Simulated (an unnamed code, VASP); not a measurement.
## One calculation of Pt, two programs

Contents of INCAR:

```
PREC     = Accurate       # precision mode
ENCUT    = 520            # plane-wave cutoff, eV
EDIFF    = 1E-6           # SCF threshold, eV
ISMEAR   = 0              # smearing method
SIGMA    = 0.1            # smearing width, eV
LREAL    = Auto         
LASPH    = True           # aspherical terms in the spheres
NELM     = 80             # most SCF steps
ALGO     = Normal         # electronic algorithm
ISIF     = 2              # what is computed and relaxed
LWAVE    = False          # write WAVECAR
LCHARG   = False          # write CHGCAR
LDIPOL   = True         
IDIPOL   = 3            
DIPOL    = 0.5 0.5 0.500
GGA      = PE             # functional
NBANDS   = 94             # bands
```

The input KPOINTS:

```
regular mesh
0
Gamma
  6 6 1
```

POSCAR

```
Pt
1.0
    5.5493740188      0.0000000000      0.0000000000
    2.7746870094      4.8058988753      0.0000000000
    0.0000000000      0.0000000000     26.7965673689
Pt
16
Direct
    0.0000000000      0.0000000000      0.3731821267
    0.5000000000      0.0000000000      0.3731821267
    0.0000000000      0.5000000000      0.3731821267
    0.5000000000      0.5000000000      0.3731821267
    0.1666666667      0.1666666667      0.4577273756
    0.6666666667      0.1666666667      0.4577273756
    0.1666666667      0.6666666667      0.4577273756
    0.6666666667      0.6666666667      0.4577273756
   -0.1666666667      0.3333333333      0.5422726244
    0.3333333333      0.3333333333      0.5422726244
   -0.1666666667      0.8333333333      0.5422726244
    0.3333333333      0.8333333333      0.5422726244
    0.0000000000      0.0000000000      0.6268178733
    0.5000000000      0.0000000000      0.6268178733
    0.0000000000      0.5000000000      0.6268178733
    0.5000000000      0.5000000000      0.6268178733
```

Input for the unnamed code:

```yaml
crystal:
  lattice:
    - [5.5493740188, 0.0, 0.0]
    - [2.7746870094, 4.8058988753, 0.0]
    - [0.0, 0.0, 26.7965673689]
  atoms:
    - { symbol: Pt, position: [0.0, 0.0, 0.3731821267] }
    - { symbol: Pt, position: [0.5, 0.0, 0.3731821267] }
    - { symbol: Pt, position: [0.0, 0.5, 0.3731821267] }
    - { symbol: Pt, position: [0.5, 0.5, 0.3731821267] }
    - { symbol: Pt, position: [0.1666666667, 0.1666666667, 0.4577273756] }
    - { symbol: Pt, position: [0.6666666667, 0.1666666667, 0.4577273756] }
    - { symbol: Pt, position: [0.1666666667, 0.6666666667, 0.4577273756] }
    - { symbol: Pt, position: [0.6666666667, 0.6666666667, 0.4577273756] }
    - { symbol: Pt, position: [-0.1666666667, 0.3333333333, 0.5422726244] }
    - { symbol: Pt, position: [0.3333333333, 0.3333333333, 0.5422726244] }
    - { symbol: Pt, position: [-0.1666666667, 0.8333333333, 0.5422726244] }
    - { symbol: Pt, position: [0.3333333333, 0.8333333333, 0.5422726244] }
    - { symbol: Pt, position: [0.0, 0.0, 0.6268178733] }
    - { symbol: Pt, position: [0.5, 0.0, 0.6268178733] }
    - { symbol: Pt, position: [0.0, 0.5, 0.6268178733] }
    - { symbol: Pt, position: [0.5, 0.5, 0.6268178733] }
scf:
  occupations: { method: gaussian, width: 0.1 }
output:
  forces: true
hamiltonian:
  xc: pbe
kpoints:
  mp_grid: { grid: [6, 6, 1] }
efield:
  axis: 3
  dipole_correction: true
```

Alike in both runs: task single point; functional PBE; k mesh 6 × 6 × 1; occupations gaussian, width 0.1 eV; no spin polarisation.

|  | VASP | unnamed code |
| --- | --- | --- |
| version | VASP 6.6.1 | unnamed code |
| potentials or method | VASP PAW PBE potentials, release 64 (Pt) | scalar-relativistic, plane waves, PAW |
| plane-wave cutoff (eV) | 520 | 420 |
| valence electrons in the cell | 160 | 288 |

The unnamed code gave:

* rms of the force components (eV/Å): 0.198

Problem. What did VASP give for the same quantities?

Solution. rms of the force components (eV/Å): 0.191.

Atom by atom the forces differ by 0.008 eV/Å (rms over components). With one functional, cell and mesh, what is left measures potentials, basis and numerics. VASP's potentials hold 160 valence electrons a cell and the unnamed code's 288, so a difference there can come from the potentials and not from the codes.

Spin-orbit coupling is off throughout.

Cost of the runs:

- unnamed code: 5.3 s of wall time on 8 threads of an Intel Xeon 6975P-C (Granite Rapids), started by `dft run input.yaml --threads 8 --pin off --max-ram 15360MiB --backend cpu --events-out ev --progress --plain --runs-dir out`.

Each run was timed once on a host shared with other jobs, which can slow it. A run may also have computed things that aren't shown. The unnamed code was a development build. These times show the scale of the cost.
